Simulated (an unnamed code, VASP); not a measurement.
# Ir in VASP and in the unnamed code

POSCAR

```
Ir
1.0
    2.6194997309      0.0000000000      0.0000000000
   -1.3097498655      2.2685533122      0.0000000000
    0.0000000000      0.0000000000      2.4475950611
Ir
1
Direct
    0.0000000000      0.0000000000      0.0000000000
```

Contents of INCAR.step1:

```
SYSTEM = Ir
  ALGO = Normal
  EDIFF = 1E-4
  ENCUT = 520
  GGA = PE
  ISMEAR = 0
  LASPH = .True.
  LCHARG = .False.
  LREAL = .False.
  LWAVE = .True.
  NBANDS = 10
  NELM = 100
  PREC = Accurate
  SIGMA = 0.1
```

INCAR.step2

```
SYSTEM = Ir
  ALGO = Normal
  EDIFF = 1E-6
  ENCUT = 520
  ISIF = 2
  ISMEAR = 0
  ISTART = 1
  LASPH = .True.
  LCHARG = .True.
  LELF = .True.
  LMIXTAU = .True.
  LREAL = .False.
  LVHAR = .True.
  LWAVE = .False.
  METAGGA = R2SCAN
  NBANDS = 10
  NELM = 100
  PREC = Accurate
  SIGMA = 0.1
```

KPOINTS

```
k-points
0
Gamma
  9 9 8
  0 0 0
```

Input for the unnamed code:

```yaml
crystal:
  lattice:
    - [2.6194997309, 0.0, 0.0]
    - [-1.3097498655, 2.2685533122, 0.0]
    - [0.0, 0.0, 2.4475950611]
  atoms:
    - { symbol: Ir, position: [0.0, 0.0, 0.0] }
basis:
  ecutwfc: 500
kpoints:
  mp_grid: { grid: [9, 9, 8] }
hamiltonian:
  xc: r2scan
scf:
  occupations: { method: gaussian, width: 0.1 }
  lower_state_search: "off"
output:
  forces: true
  stress: true
  eigenvalues: true
```

Alike in both runs: task single point; functional r2SCAN; k mesh 9 × 9 × 8; occupations gaussian, width 0.1 eV; no spin polarisation.

```csv
,VASP,unnamed code
version,VASP 6.6.1,unnamed code
potentials or method,"VASP PAW PBE potentials, release 64 (Ir)","scalar-relativistic, plane waves, PAW"
plane-wave cutoff (eV),520,500
valence electrons in the cell,9,17
```

```tsv
	VASP	unnamed code	unnamed code less VASP
gap on the k mesh at the Fermi level (eV)	none	none	-
pressure (GPa)	25.9	23.3	-2.56
traceless stress, the component that is largest in VASP (GPa)	19.46	19.21	-0.253
```

VASP's potentials were made for PBE, not for r2SCAN. A gap of «none» marks a metal or a gap that the smearing closes. The functional is the same, so the differences come from potentials, cutoffs and numerics. VASP's potentials hold 9 valence electrons a cell and the unnamed code's 17, so a difference there can come from the potentials and not from the codes.

Neither program's run includes spin-orbit coupling.
